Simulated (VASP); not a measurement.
# Ta2H3 (P6/mmm) in VASP: further runs

Runs on Ta2H3. Level: PBE. Tasks: single point, relaxation of cell and atoms.

All numbers are computed with VASP 6.6.1; they aren't measurements. Logs are shortened: lines on timing, memory, paths and dates and some standing lists are left out, and cuts for length are marked.

### 1 The cell of the first run

It takes space group P6/mmm (No. 191, hexagonal). Conventional cell: a = 3.120 Å, b = 3.120 Å, c = 5.599 Å, α = 90.00°, β = 90.00°, γ = 120.00°. Ta (site symmetry 6mm) has 6 H at 2.07 Å and 2 Ta at 2.74 to 2.86 Å within 2.9 Å. Within 2.1 Å of H (site symmetry mmm) lie 4 H at 1.56 Å and 4 Ta at 2.07 Å.

### 2 Single point, PBE

INCAR reads:

```
  PREC = Accurate
  ENCUT = 500
  EDIFF = 1E-6
  ISMEAR = 0
  SIGMA = 0.1
  LREAL = F
  LASPH = T
  NELM = 120
  ALGO = Normal
  ISIF = 2
  LWAVE = F
  LCHARG = T
  GGA = PE
  LELF = T
  LVHAR = T
  NBANDS = 20
  GGA_COMPAT = F
```

KPOINTS reads:

```
regular mesh
0
Gamma
  12 12 8
```

POSCAR reads:

```
Ta2H3
1.0
    3.1200984535      0.0000000000      0.0000000000
   -1.5600492268      2.7020845231      0.0000000000
    0.0000000000      0.0000000000      5.5988576969
Ta H
2 3
Direct
    0.0000000000      0.0000000000      0.7556413943
    0.0000000000      0.0000000000      0.2443586057
    0.5000000000      0.0000000000      0.0000000000
    0.0000000000      0.5000000000      0.0000000000
    0.5000000000      0.5000000000      0.0000000000
```

Potentials or basis: VASP PAW PBE potentials, release 64 (Ta_pv, H).

On the command line:

```
> cat potpaw_PBE.64/Ta_pv/POTCAR potpaw_PBE.64/H/POTCAR > POTCAR
> mpirun -np 1 vasp_std > vasp.out
```

OUTCAR:

```text
PREC = Accurate
   ENCUT = 500
   EDIFF = 1E-6
   ISMEAR = 0
   LREAL = F
   LASPH = T
   NELM = 120
   ISIF = 2
   GGA = PE

 ion  position               nearest neighbor table
   1  0.000  0.000  0.756-   3 2.07   3 2.07   5 2.07   5 2.07   4 2.07   4 2.07   2 2.74   2 2.86

   2  0.000  0.000  0.244-   3 2.07   3 2.07   5 2.07   5 2.07   4 2.07   4 2.07   1 2.74   1 2.86

   3  0.500  0.000  0.000-   1 2.07   2 2.07   1 2.07   2 2.07
   4  0.000  0.500  0.000-   1 2.07   2 2.07   1 2.07   2 2.07
   5  0.500  0.500  0.000-   1 2.07   2 2.07   1 2.07   2 2.07

  LATTYP: Found a hexagonal cell.
 ALAT       =     3.1200984535
 C/A-ratio  =     1.7944490472

  Lattice vectors:

 A1 = (   3.1200984535,   0.0000000000,   0.0000000000)
 A2 = (  -1.5600492268,   2.7020845231,   0.0000000000)
 A3 = (   0.0000000000,   0.0000000000,   5.5988576969)

Analysis of symmetry for initial positions (statically):
=====================================================================
 Subroutine PRICEL returns:
 Original cell was already a primitive cell.

 Routine SETGRP: Setting up the symmetry group for a
 hexagonal supercell.

 Subroutine GETGRP returns: Found 24 space group operations
 (whereof 24 operations were pure point group operations)
 out of a pool of 24 trial point group operations.

The static configuration has the point symmetry D_6h.

Analysis of symmetry for dynamics (positions and initial velocities):
=====================================================================
 Subroutine PRICEL returns:
 Original cell was already a primitive cell.

 Routine SETGRP: Setting up the symmetry group for a
 hexagonal supercell.

 Subroutine GETGRP returns: Found 24 space group operations
 (whereof 24 operations were pure point group operations)
 out of a pool of 24 trial point group operations.

The dynamic configuration has the point symmetry D_6h.

 Subroutine INISYM returns: Found 24 space group operations
 (whereof 24 operations are pure point group operations),
 and found     1 'primitive' translations

----------------------------------------------------------------------------------------

                                     Primitive cell

  volume of cell :      47.2027

  direct lattice vectors                    reciprocal lattice vectors
     3.120098453  0.000000000  0.000000000     0.320502707  0.185042324  0.000000000
    -1.560049227  2.702084523  0.000000000     0.000000000  0.370084648  0.000000000
     0.000000000  0.000000000  5.598857697     0.000000000  0.000000000  0.178607861

  length of vectors
     3.120098453  3.120098454  5.598857697     0.370084648  0.370084648  0.178607861

  position of ions in fractional coordinates (direct lattice)
     0.000000000  0.000000000  0.755641394
     0.000000000  0.000000000  0.244358606
     0.500000000  0.000000000  0.000000000
     0.000000000  0.500000000  0.000000000
     0.500000000  0.500000000  0.000000000

  ion indices of the primitive-cell ions
   primitive index   ion index
                 1           1
                 2           2
                 3           3
                 4           4
                 5           5

----------------------------------------------------------------------------------------

 KPOINTS: regular mesh

Automatic generation of k-mesh.
 Grid dimensions read from file:
 generate k-points for:   12   12    8

 Generating k-lattice:

  Cartesian coordinates                     Fractional coordinates (reciprocal lattice)
     0.026708559  0.015420194  0.000000000     0.083333333  0.000000000  0.000000000
     0.000000000  0.030840387  0.000000000     0.000000000  0.083333333  0.000000000
     0.000000000  0.000000000  0.022325983     0.000000000  0.000000000  0.125000000

  Length of vectors
     0.030840387  0.030840387  0.022325983

  Shift w.r.t. Gamma in fractional coordinates (k-lattice)
     0.000000000  0.000000000  0.000000000

 Subroutine IBZKPT returns following result:
 ===========================================

 Found     95 irreducible k-points:

 Following reciprocal coordinates:
            Coordinates               Weight
  0.000000  0.000000  0.000000      1.000000
  0.083333  0.000000  0.000000      6.000000
  0.166667  0.000000  0.000000      6.000000
  0.250000  0.000000  0.000000      6.000000
  0.333333  0.000000  0.000000      6.000000
  0.416667  0.000000  0.000000      6.000000
[... 16 lines left out ...]
  0.250000  0.000000  0.125000     12.000000
  0.333333  0.000000  0.125000     12.000000
 [... further k-points ...]
   k-points           NKPTS =     95   k-points in BZ     NKDIM =     95   number of bands    NBANDS=     20
   number of dos      NEDOS =    301   number of ions     NIONS =      5
   total plane-waves  NPLWV =  24192
   dimension x,y,z NGX =    24 NGY =   24 NGZ =   42
   dimension x,y,z NGXF=    48 NGYF=   48 NGZF=   84
   ions per type =               2   3
   NGX,Y,Z   is equivalent  to a cutoff of  12.79, 12.79, 12.47 a.u.
   NGXF,Y,Z  is equivalent  to a cutoff of  25.58, 25.58, 24.94 a.u.
 SYSTEM =  unknown system
   PREC   = accura    normal or accurate (medium, high low for compatibility)
   ISTART =      0    job   : 0-new  1-cont  2-samecut
   ICHARG =      2    charge: 1-file 2-atom 10-const
   ISPIN  =      1    spin polarized calculation?
   LNONCOLLINEAR =      F non collinear calculations
   LSORBIT =      F    spin-orbit coupling
   LASPH  =      T    aspherical Exc in radial PAW
   ENCUT  =  500.0 eV  36.75 Ry    6.06 a.u.   5.69  5.69 10.21*2*pi/ulx,y,z
   NELM   =    120;   NELMIN=  2; NELMDL= -5     # of ELM steps
   EDIFF  = 0.1E-05   stopping-criterion for ELM
   LREAL  =      F    real-space projection
   EDIFFG = 0.1E-04   stopping-criterion for IOM
   NSW    =      0    number of steps for IOM
   IBRION =     -1    ionic relax: 0-MD 1-quasi-New 2-CG
   NFREE  =      0    steps in history (QN), initial steepest desc. (CG)
   ISIF   =      2    stress and relaxation
   ISYM   =      2    0-nonsym 1-usesym 2-fastsym
   POTIM  = 0.5000    time-step for ionic-motion
   TEBEG  =    0.0;   TEEND  =   0.0 temperature during run
   PSTRESS=    0.0 pullay stress
   NELECT =      25.0000    total number of electrons
   NUPDOWN=      -1.0000    fix difference up-down
   EMIN   =  10.00;   EMAX   =-10.00  energy-range for DOS
   EFERMI =   0.00;   METHOD = LEGACY
   ISMEAR =     0;   SIGMA  =   0.10  broadening in eV -4-tet -1-fermi 0-gaus
   EFERMI_NEDOS =   21; number of points for ismear=-14 and -15
   IALGO  =     38    algorithm
   IMIX   =      4    mixing-type and parameters
     AMIX     =   0.40;   BMIX     =  1.00
     AMIX_MAG =   1.60;   BMIX_MAG =  1.00
  volume/ion in A,a.u.               =       9.44        63.71
  Fermi-wavevector in a.u.,A,eV,Ry     =   1.324543  2.503023 23.870241  1.754413
  Thomas-Fermi vector in A             =   2.454070
   LORBIT       =      0    0 simple, 1 ext, 2 COOP (PROOUT), +10 PAW based schemes
   GGA     = PE    functional components
   LHFCALC =     F    Hartree Fock is set to
   AEXX    =    0.0000 exact exchange contribution
   IVDW    =     0    specifies the selected vdW correction
   LEPSILON=     F    determine dielectric tensor
   LRPA    =     F    only Hartree local field effects (RPA)
 non-spin polarized calculation
 Gauss-broadening in eV      SIGMA  =   0.10
  energy-cutoff  :      500.00
  volume of cell :       47.20
 maximum number of plane-waves:      1220
 NGX is ok and might be reduce to    24

 number of electron      25.0000000 magnetization

 Free energy of the ion-electron system (eV)
  ---------------------------------------------------
  ext. energy  EPLUGINS =         0.00000000
  ---------------------------------------------------
  free energy    TOTEN  =       -30.77243806 eV

  energy without entropy =      -30.76491724  energy(sigma->0) =      -30.76867765

 E-fermi :   5.3068     XC(G=0): -11.9295

 val. band max:        5.2700885553   @ k =   0.3333   0.3333   0.2500
 cond. band min:       5.3108697460   @ k =   0.2500   0.1667   0.2500
 fundamental gap:      0.0407811907
 Fermi energy:         5.3067595215

 k-point     1 :       0.0000    0.0000    0.0000
  band No.  band energies     occupation
      1     -30.0835      2.00000
      2     -29.1713      2.00000
      3     -29.1713      2.00000
      4     -29.0689      2.00000
      5     -29.0689      2.00000
      6     -29.0296      2.00000
[... 12 lines left out ...]
     19      11.4294      0.00000
     20      11.4294      0.00000

 k-point     2 :       0.0833    0.0000    0.0000
  band No.  band energies     occupation
      1     -30.0758      2.00000
      2     -29.2095      2.00000
      3     -29.1802      2.00000
      4     -29.1029      2.00000
      5     -29.0769      2.00000
      6     -29.0259      2.00000
[... 12 lines left out ...]
     19      11.2438      0.00000
     20      11.6640      0.00000

 k-point     3 :       0.1667    0.0000    0.0000
  band No.  band energies     occupation
      1     -30.0548      2.00000
      2     -29.3124      2.00000
      3     -29.2043      2.00000
      4     -29.1948      2.00000
      5     -29.0988      2.00000
      6     -29.0157      2.00000
[... 12 lines left out ...]
     19      11.0189      0.00000
     20      12.1376      0.00000

 k-point     4 :       0.2500    0.0000    0.0000
  band No.  band energies     occupation
      1     -30.0257      2.00000
      2     -29.4503      2.00000
      3     -29.3181      2.00000
      4     -29.2371      2.00000
      5     -29.1285      2.00000
      6     -29.0018      2.00000
[... 12 lines left out ...]
     19      11.1181      0.00000
     20      12.3421      0.00000

 k-point     5 :       0.3333    0.0000    0.0000
  band No.  band energies     occupation
      1     -29.9961      2.00000
      2     -29.5853      2.00000
      3     -29.4390      2.00000
      4     -29.2697      2.00000
      5     -29.1581      2.00000
      6     -28.9879      2.00000
[... 12 lines left out ...]
     19      11.3341      0.00000
     20      11.9363      0.00000

 k-point     6 :       0.4167    0.0000    0.0000
  band No.  band energies     occupation
      1     -29.9739      2.00000
      2     -29.6827      2.00000
      3     -29.5261      2.00000
      4     -29.2933      2.00000
      5     -29.1796      2.00000
      6     -28.9777      2.00000
[... 12 lines left out ...]
     19      11.0054      0.00000
     20      11.4496      0.00000

 k-point     7 :       0.5000    0.0000    0.0000
  band No.  band energies     occupation
      1     -29.9655      2.00000
      2     -29.7182      2.00000
      3     -29.5577      2.00000
      4     -29.3020      2.00000
      5     -29.1874      2.00000
      6     -28.9739      2.00000
[... 12 lines left out ...]
     19      10.0833      0.00000
     20      11.5373      0.00000
[... 277 lines left out ...]
 k-point    20 :       0.0000    0.0000    0.1250
  band No.  band energies     occupation
      1     -30.0487      2.00000
      2     -29.1678      2.00000
      3     -29.1678      2.00000
      4     -29.0725      2.00000
      5     -29.0725      2.00000
      6     -29.0700      2.00000
[... 12 lines left out ...]
     19      11.5040      0.00000
     20      11.5040      0.00000

 k-point    21 :       0.0833    0.0000    0.1250
  band No.  band energies     occupation
      1     -30.0412      2.00000
      2     -29.2059      2.00000
      3     -29.1767      2.00000
      4     -29.1067      2.00000
      5     -29.0805      2.00000
      6     -29.0659      2.00000
[... 12 lines left out ...]
     19      11.3289      0.00000
     20      11.7450      0.00000

 k-point    22 :       0.1667    0.0000    0.1250
  band No.  band energies     occupation
      1     -30.0204      2.00000
      2     -29.3086      2.00000
      3     -29.2007      2.00000
      4     -29.1988      2.00000
      5     -29.1025      2.00000
      6     -29.0553      2.00000
[... 12 lines left out ...]
     19      11.0896      0.00000
     20      12.2421      0.00000

 k-point    23 :       0.2500    0.0000    0.1250
  band No.  band energies     occupation
      1     -29.9917      2.00000
      2     -29.4460      2.00000
      3     -29.3225      2.00000
      4     -29.2335      2.00000
      5     -29.1323      2.00000
      6     -29.0409      2.00000
[... 12 lines left out ...]
     19      11.1008      0.00000
     20      12.5027      0.00000

 k-point    24 :       0.3333    0.0000    0.1250
  band No.  band energies     occupation
      1     -29.9626      2.00000
      2     -29.5806      2.00000
      3     -29.4438      2.00000
      4     -29.2659      2.00000
      5     -29.1619      2.00000
      6     -29.0264      2.00000
[... 12 lines left out ...]
     19      11.2625      0.00000
     20      12.1708      0.00000

 [... further k-points ...]

------------------------ aborting loop because EDIFF is reached ----------------------------------------

  FORCE on cell =-STRESS in cart. coord.  units (eV):
  Direction    XX          YY          ZZ          XY          YZ          ZX
  --------------------------------------------------------------------------------------
  -------------------------------------------------------------------------------------
  Total        0.0014884      0.0014884      0.0105743     -0.0000000      0.0000000      0.0000000
  in kB        0.0505203      0.0505203      0.3589167     -0.0000000      0.0000000      0.0000000
  external PRESSURE =       0.1533191 kB  Pullay stress =       0.0000000 kB

 VOLUME and BASIS-vectors are now :
 -----------------------------------------------------------------------------
  energy-cutoff  :      500.00
  volume of cell :       47.20
      direct lattice vectors                 reciprocal lattice vectors
     3.120098453  0.000000000  0.000000000     0.320502707  0.185042324  0.000000000
    -1.560049227  2.702084523  0.000000000     0.000000000  0.370084648  0.000000000
     0.000000000  0.000000000  5.598857697     0.000000000  0.000000000  0.178607861

 POSITION                                       TOTAL-FORCE (eV/Angst)
 -----------------------------------------------------------------------------------
      0.00000      0.00000      4.23073        -0.000000     -0.000000     -0.017151
      0.00000      0.00000      1.36813         0.000000     -0.000000      0.017151
      1.56005      0.00000      0.00000        -0.000000      0.000000      0.000000
     -0.78002      1.35104      0.00000        -0.000000      0.000000      0.000000
      0.78002      1.35104      0.00000        -0.000000      0.000000      0.000000
 -----------------------------------------------------------------------------------
    total drift:                                0.000000      0.000000      0.000000

  FREE ENERGIE OF THE ION-ELECTRON SYSTEM (eV)
  ---------------------------------------------------
  free  energy   TOTEN  =       -30.7724380574 eV

  energy  without entropy=      -30.7649172440  energy(sigma->0) =      -30.76867765
```

Wall time 72 s (1 thread of Intel Xeon 8481C, shared host); peak memory 0.21 GiB.

Results:

- Free energy: -30.7724 eV
- Pressure: 0.0 GPa
- Largest force: 0.017 eV/Å
- Band gap on the k mesh: zero (an odd number of electrons rules out a gap without spin polarisation)

Forces in eV/Å, atoms in the order of the input:
```
Ta   0.000  0.000 -0.017
Ta   0.000  0.000  0.017
H    0.000  0.000  0.000
H    0.000  0.000  0.000
H    0.000  0.000  0.000
```

Caveat: spin-orbit coupling is left out, which moves the levels of the heavy elements; an odd number of electrons without spin polarisation forces a metal; a magnetic or distorted state may lie lower.

(Continued in part 2 of 3.)

The gap in the log of VASP goes by the Fermi energy; the results here count the filled bands.